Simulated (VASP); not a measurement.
A run of VASP 6.6.1 is set up as follows.

File INCAR:

```
SYSTEM = Cu
ALGO = Fast
EDIFF = 1E-6
ENCUT = 520
ISIF = 2
ISMEAR = 0
LASPH = .TRUE.
LCHARG = .TRUE.
LELF = .TRUE.
LREAL = .FALSE.
LVHAR = .TRUE.
LWAVE = .FALSE.
NBANDS = 12
NELM = 100
PREC = Accurate
SIGMA = 0.15
```

Contents of KPOINTS:

```
k-points
0
G
  24 24 24
  0 0 0
```

Contents of POSCAR:

```
Cu
1.0
   -1.5093039165      1.5093039165      1.2954355515
    1.5093039165     -1.5093039165      1.2954355515
    1.5093039165      1.5093039165     -1.2954355515
Cu
1
Direct
    0.0000000000      0.0000000000      0.0000000000
```

Potentials or basis: VASP PAW LDA potentials, release 64 (Cu).

The run is started by

```bash
$ cat potpaw_LDA.64/Cu/POTCAR > POTCAR
$ mpirun -np 1 vasp_std > vasp.out
```

Predict the pressure.

-10.4 GPa.

Predict the band gap on the k mesh.

zero (an odd number of electrons rules out a gap without spin polarisation).

Stress tensor (GPa, compression positive):
```
-11.23   0.00   0.00
  0.00 -11.23   0.00
  0.00   0.00  -8.76
```

Caveat: the cell stands under tension.

The LDA single point behind this took 60 s of wall time on one MPI rank of Intel Xeon 6975P-C (Granite Rapids). The host was shared, so the time is rough.
